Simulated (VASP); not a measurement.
# CaGe2N3 (R-3m) in VASP: single point with PBE

Aim: the single point of CaGe2N3 with PBE.

All numbers are computed with VASP 6.6.1; they aren't measurements. Logs are shortened: lines on timing, memory, paths and dates and some standing lists are left out, and cuts for length are marked.

### Step 1. The cell of the first run

Symmetry: R-3m, No. 166, trigonal system. The conventional cell has a = 5.939 Å, b = 5.939 Å, c = 10.339 Å, α = 90.00°, β = 90.00°, γ = 120.00°. Within 3.9 Å of Ca (site symmetry -3m) lie 12 N at 2.97 to 3.85 Å and 8 Ge at 3.46 to 3.89 Å. Within 2.4 Å of Ge (site symmetry 3m) lie 3 N at 1.77 Å. N (site symmetry 2/m) has 2 Ge at 1.77 Å within 2.4 Å.

The cell was generated, and may not be a known phase.

### Step 2. Single point, PBE

INCAR

```
SYSTEM = CaGe2N3
PREC     = Accurate       ! precision mode
ENCUT    = 600            ! plane-wave cutoff, eV
EDIFF    = 1E-6           ! SCF threshold, eV
ISMEAR   = 0              ! smearing method
SIGMA    = 0.2            ! smearing width, eV
LREAL    = .FALSE.        ! projectors in reciprocal space
LASPH    = .TRUE.         ! aspherical terms in the spheres
NELM     = 120            ! most SCF steps
ALGO     = Normal         ! electronic algorithm
ISIF     = 2              ! what is computed and relaxed
LWAVE    = .FALSE.        ! write WAVECAR
LCHARG   = .TRUE.         ! write CHGCAR
GGA      = PE             ! functional
LELF     = .TRUE.         ! ELF
LVHAR    = .TRUE.       
NBANDS   = 36             ! bands
GGA_COMPAT= .FALSE.
```

KPOINTS

```
regular mesh
0
G
  4 4 4
  0 0 0
```

POSCAR

```
CaGe2N3
1.0
    2.9693337252      1.7143456255      3.4461958221
   -2.9693337252      1.7143456255      3.4461958221
    0.0000000000     -3.4286912511      3.4461958221
Ca Ge N
1 2 3
Direct
    0.5000000000      0.5000000000      0.5000000000
    0.1239696386      0.1239696386      0.1239696386
    0.8760303614      0.8760303614      0.8760303614
    0.0000000000      0.0000000000      0.5000000000
    0.5000000000      0.0000000000      0.0000000000
    0.0000000000      0.5000000000      0.0000000000
```

Potentials or basis: VASP PAW PBE potentials, release 64 (Ca_sv, Ge_d, N).

On the command line:

```bash
cat potpaw_PBE.64/Ca_sv/POTCAR potpaw_PBE.64/Ge_d/POTCAR potpaw_PBE.64/N/POTCAR > POTCAR
mpirun -np 1 vasp_std > vasp.out
```

OUTCAR:

```text
SYSTEM = CaGe2N3
   PREC = Accurate
   ENCUT = 600
   EDIFF = 1E-6
   ISMEAR = 0
   LREAL = .FALSE.
   LASPH = .TRUE.
   NELM = 120
   ISIF = 2
   GGA = PE

 ion  position               nearest neighbor table
   1  0.500  0.500  0.500-
   2  0.124  0.124  0.124-   4 1.77   5 1.77   6 1.77   3 2.56
   3  0.876  0.876  0.876-   4 1.77   5 1.77   6 1.77   2 2.56
   4  0.000  0.000  0.500-   2 1.77   3 1.77
   5  0.500  0.000  0.000-   2 1.77   3 1.77
   6  0.000  0.500  0.000-   2 1.77   3 1.77

  LATTYP: Found a trigonal (rhomboedric) cell.
 ALAT       =     4.8612950270
 COS(alpha) =     0.2538192171

  Lattice vectors:

 A1 = (   2.9693337252,   1.7143456255,   3.4461958221)
 A2 = (  -2.9693337252,   1.7143456255,   3.4461958221)
 A3 = (   0.0000000000,  -3.4286912511,   3.4461958221)

Analysis of symmetry for initial positions (statically):
=====================================================================
 Subroutine PRICEL returns:
 Original cell was already a primitive cell.

 Routine SETGRP: Setting up the symmetry group for a
 trigonal (rhombohedral) supercell.

 Subroutine GETGRP returns: Found 12 space group operations
 (whereof 12 operations were pure point group operations)
 out of a pool of 12 trial point group operations.

The static configuration has the point symmetry D_3d.

Analysis of symmetry for dynamics (positions and initial velocities):
=====================================================================
 Subroutine PRICEL returns:
 Original cell was already a primitive cell.

 Routine SETGRP: Setting up the symmetry group for a
 trigonal (rhombohedral) supercell.

 Subroutine GETGRP returns: Found 12 space group operations
 (whereof 12 operations were pure point group operations)
 out of a pool of 12 trial point group operations.

The dynamic configuration has the point symmetry D_3d.

 Subroutine INISYM returns: Found 12 space group operations
 (whereof 12 operations are pure point group operations),
 and found     1 'primitive' translations

----------------------------------------------------------------------------------------

                                     Primitive cell

  volume of cell :     105.2564

  direct lattice vectors                    reciprocal lattice vectors
     2.969333725  1.714345626  3.446195822     0.168387944  0.097218825  0.096725012
    -2.969333725  1.714345626  3.446195822    -0.168387944  0.097218825  0.096725012
     0.000000000 -3.428691251  3.446195822     0.000000000 -0.194437649  0.096725012

  length of vectors
     4.861295027  4.861295027  4.861295027     0.217167510  0.217167510  0.217167510

  position of ions in fractional coordinates (direct lattice)
     0.500000000  0.500000000  0.500000000
     0.123969639  0.123969639  0.123969639
     0.876030361  0.876030361  0.876030361
     0.000000000  0.000000000  0.500000000
     0.500000000  0.000000000  0.000000000
     0.000000000  0.500000000  0.000000000

  ion indices of the primitive-cell ions
   primitive index   ion index
                 1           1
                 2           2
                 3           3
                 4           4
                 5           5
                 6           6

----------------------------------------------------------------------------------------

 KPOINTS: regular mesh

Automatic generation of k-mesh.
 Grid dimensions read from file:
 generate k-points for:    4    4    4

 Generating k-lattice:

  Cartesian coordinates                     Fractional coordinates (reciprocal lattice)
     0.042096986  0.024304706  0.024181253     0.250000000  0.000000000  0.000000000
    -0.042096986  0.024304706  0.024181253     0.000000000  0.250000000  0.000000000
     0.000000000 -0.048609412  0.024181253     0.000000000  0.000000000  0.250000000

  Length of vectors
     0.054291878  0.054291878  0.054291878

  Shift w.r.t. Gamma in fractional coordinates (k-lattice)
     0.000000000  0.000000000  0.000000000

 Subroutine IBZKPT returns following result:
 ===========================================

 Found     13 irreducible k-points:

 Following reciprocal coordinates:
            Coordinates               Weight
  0.000000  0.000000  0.000000      1.000000
  0.250000  0.000000 -0.000000      6.000000
  0.500000  0.000000 -0.000000      3.000000
  0.250000  0.250000 -0.000000      6.000000
  0.500000  0.250000 -0.000000     12.000000
 -0.250000  0.250000  0.000000      6.000000
  0.500000  0.500000 -0.000000      3.000000
  0.250000  0.250000  0.250000      2.000000
  0.500000  0.250000  0.250000      6.000000
 -0.250000  0.250000  0.250000      6.000000
  0.500000  0.500000  0.250000      6.000000
 -0.250000  0.500000  0.250000      6.000000
  0.500000  0.500000  0.500000      1.000000
   k-points           NKPTS =     13   k-points in BZ     NKDIM =     13   number of bands    NBANDS=     36
   number of dos      NEDOS =    301   number of ions     NIONS =      6
   total plane-waves  NPLWV =  64000
   dimension x,y,z NGX =    40 NGY =   40 NGZ =   40
   dimension x,y,z NGXF=    80 NGYF=   80 NGZF=   80
   ions per type =               1   2   3
   NGX,Y,Z   is equivalent  to a cutoff of  13.68, 13.68, 13.68 a.u.
   NGXF,Y,Z  is equivalent  to a cutoff of  27.36, 27.36, 27.36 a.u.
 SYSTEM =  CaGe2N3
   PREC   = accura    normal or accurate (medium, high low for compatibility)
   ISTART =      0    job   : 0-new  1-cont  2-samecut
   ICHARG =      2    charge: 1-file 2-atom 10-const
   ISPIN  =      1    spin polarized calculation?
   LNONCOLLINEAR =      F non collinear calculations
   LSORBIT =      F    spin-orbit coupling
   LASPH  =      T    aspherical Exc in radial PAW
   ENCUT  =  600.0 eV  44.10 Ry    6.64 a.u.   9.71  9.71  9.71*2*pi/ulx,y,z
   NELM   =    120;   NELMIN=  2; NELMDL= -5     # of ELM steps
   EDIFF  = 0.1E-05   stopping-criterion for ELM
   LREAL  =      F    real-space projection
   EDIFFG = 0.1E-04   stopping-criterion for IOM
   NSW    =      0    number of steps for IOM
   IBRION =     -1    ionic relax: 0-MD 1-quasi-New 2-CG
   NFREE  =      0    steps in history (QN), initial steepest desc. (CG)
   ISIF   =      2    stress and relaxation
   ISYM   =      2    0-nonsym 1-usesym 2-fastsym
   POTIM  = 0.5000    time-step for ionic-motion
   TEBEG  =    0.0;   TEEND  =   0.0 temperature during run
   PSTRESS=    0.0 pullay stress
   NELECT =      53.0000    total number of electrons
   NUPDOWN=      -1.0000    fix difference up-down
   EMIN   =  10.00;   EMAX   =-10.00  energy-range for DOS
   EFERMI =   0.00;   METHOD = LEGACY
   ISMEAR =     0;   SIGMA  =   0.20  broadening in eV -4-tet -1-fermi 0-gaus
   EFERMI_NEDOS =   21; number of points for ismear=-14 and -15
   IALGO  =     38    algorithm
   IMIX   =      4    mixing-type and parameters
     AMIX     =   0.40;   BMIX     =  1.00
     AMIX_MAG =   1.60;   BMIX_MAG =  1.00
  volume/ion in A,a.u.               =      17.54       118.38
  Fermi-wavevector in a.u.,A,eV,Ry     =   1.302419  2.461214 23.079484  1.696294
  Thomas-Fermi vector in A             =   2.433488
   LORBIT       =      0    0 simple, 1 ext, 2 COOP (PROOUT), +10 PAW based schemes
   GGA     = PE    functional components
   LHFCALC =     F    Hartree Fock is set to
   AEXX    =    0.0000 exact exchange contribution
   IVDW    =     0    specifies the selected vdW correction
   LEPSILON=     F    determine dielectric tensor
   LRPA    =     F    only Hartree local field effects (RPA)
 non-spin polarized calculation
 Gauss-broadening in eV      SIGMA  =   0.20
  energy-cutoff  :      600.00
  volume of cell :      105.26
 maximum number of plane-waves:      3534
 NGX is ok and might be reduce to    40

 number of electron      53.0000021 magnetization

 Free energy of the ion-electron system (eV)
  ---------------------------------------------------
  ext. energy  EPLUGINS =         0.00000000
  ---------------------------------------------------
  free energy    TOTEN  =       -35.12290342 eV

  energy without entropy =      -35.10194364  energy(sigma->0) =      -35.11242353

 E-fermi :   3.3626     XC(G=0):  -9.3435

 val. band max:        3.2058277502   @ k =   0.5000   0.0000  -0.0000
 cond. band min:       3.4945180232   @ k =   0.5000   0.2500  -0.0000
 fundamental gap:      0.2886902730
 Fermi energy:         3.3626443597

 k-point     1 :       0.0000    0.0000    0.0000
  band No.  band energies     occupation
      1     -38.5807      2.00000
      2     -21.1610      2.00000
      3     -21.0883      2.00000
      4     -21.0883      2.00000
      5     -21.0558      2.00000
      6     -21.0558      2.00000
[... 28 lines left out ...]
     35      10.8247      0.00000
     36      11.3188      0.00000

 k-point     2 :       0.2500    0.0000   -0.0000
  band No.  band energies     occupation
      1     -38.5806      2.00000
      2     -21.1595      2.00000
      3     -21.0908      2.00000
      4     -21.0899      2.00000
      5     -21.0553      2.00000
      6     -21.0493      2.00000
[... 28 lines left out ...]
     35       9.5430      0.00000
     36      10.1570      0.00000

 k-point     3 :       0.5000    0.0000   -0.0000
  band No.  band energies     occupation
      1     -38.5805      2.00000
      2     -21.1577      2.00000
      3     -21.0932      2.00000
      4     -21.0915      2.00000
      5     -21.0549      2.00000
      6     -21.0429      2.00000
[... 28 lines left out ...]
     35       9.1976      0.00000
     36       9.2410      0.00000

 k-point     4 :       0.2500    0.2500   -0.0000
  band No.  band energies     occupation
      1     -38.5805      2.00000
      2     -21.1561      2.00000
      3     -21.0988      2.00000
      4     -21.0852      2.00000
      5     -21.0584      2.00000
      6     -21.0392      2.00000
[... 28 lines left out ...]
     35       9.3851      0.00000
     36       9.9423      0.00000

 k-point     5 :       0.5000    0.2500   -0.0000
  band No.  band energies     occupation
      1     -38.5805      2.00000
      2     -21.1544      2.00000
      3     -21.1014      2.00000
      4     -21.0819      2.00000
      5     -21.0608      2.00000
      6     -21.0351      2.00000
[... 226 lines left out ...]
 k-point    11 :       0.5000    0.5000    0.2500
  band No.  band energies     occupation
      1     -38.5803      2.00000
      2     -21.1456      2.00000
      3     -21.1043      2.00000
      4     -21.0920      2.00000
      5     -21.0477      2.00000
      6     -21.0279      2.00000
[... 28 lines left out ...]
     35       8.5269      0.00000
     36       9.0324      0.00000

 k-point    12 :      -0.2500    0.5000    0.2500
  band No.  band energies     occupation
      1     -38.5804      2.00000
      2     -21.1515      2.00000
      3     -21.1035      2.00000
      4     -21.0794      2.00000
      5     -21.0619      2.00000
      6     -21.0322      2.00000
[... 28 lines left out ...]
     35       8.7705      0.00000
     36       9.6493      0.00000

 k-point    13 :       0.5000    0.5000    0.5000
  band No.  band energies     occupation
      1     -38.5803      2.00000
      2     -21.1384      2.00000
      3     -21.1034      2.00000
      4     -21.1034      2.00000
      5     -21.0296      2.00000
      6     -21.0296      2.00000
[... 28 lines left out ...]
     35       9.0325      0.00000
     36       9.1311      0.00000

------------------------ aborting loop because EDIFF is reached ----------------------------------------

  FORCE on cell =-STRESS in cart. coord.  units (eV):
  Direction    XX          YY          ZZ          XY          YZ          ZX
  --------------------------------------------------------------------------------------
  -------------------------------------------------------------------------------------
  Total       -0.3856257     -0.3856257     -0.2937373      0.0000000      0.0000000      0.0000000
  in kB       -5.8698635     -5.8698635     -4.4711693      0.0000000      0.0000000      0.0000000
  external PRESSURE =      -5.4036321 kB  Pullay stress =       0.0000000 kB

 VOLUME and BASIS-vectors are now :
 -----------------------------------------------------------------------------
  energy-cutoff  :      600.00
  volume of cell :      105.26
      direct lattice vectors                 reciprocal lattice vectors
     2.969333725  1.714345626  3.446195822     0.168387944  0.097218825  0.096725012
    -2.969333725  1.714345626  3.446195822    -0.168387944  0.097218825  0.096725012
     0.000000000 -3.428691251  3.446195822     0.000000000 -0.194437649  0.096725012

 POSITION                                       TOTAL-FORCE (eV/Angst)
 -----------------------------------------------------------------------------------
      0.00000     -0.00000      5.16929         0.000000     -0.000000      0.000000
      0.00000     -0.00000      1.28167         0.000000     -0.000000      0.052863
      0.00000     -0.00000      9.05692         0.000000      0.000000     -0.052863
      0.00000     -1.71435      1.72310        -0.000000     -0.000000      0.000000
      1.48467      0.85717      1.72310         0.000000     -0.000000      0.000000
     -1.48467      0.85717      1.72310         0.000000     -0.000000      0.000000
 -----------------------------------------------------------------------------------
    total drift:                                0.000000      0.000000     -0.000000

  FREE ENERGIE OF THE ION-ELECTRON SYSTEM (eV)
  ---------------------------------------------------
  free  energy   TOTEN  =       -35.1229034168 eV

  energy  without entropy=      -35.1019436415  energy(sigma->0) =      -35.11242353
```

Wall time 2.2 min (1 thread of Intel Xeon 8481C, shared host); peak memory 0.27 GiB.

Results:

| Quantity | Value |
| --- | --- |
| Free energy | -35.1229 eV |
| Pressure | -0.5 GPa |
| Largest force | 0.053 eV/Å |
| Band gap on the k mesh | zero (an odd number of electrons rules out a gap without spin polarisation) |

Forces in eV/Å, atoms in the order of the input:
```
Ca   0.000  0.000  0.000
Ge   0.000  0.000  0.053
Ge   0.000  0.000 -0.053
N    0.000  0.000  0.000
N    0.000  0.000  0.000
N    0.000  0.000  0.000
```

Caveat: an odd number of electrons without spin polarisation forces a metal; a magnetic or distorted state may lie lower.

The gap in the log of VASP goes by the Fermi energy; the results here count the filled bands.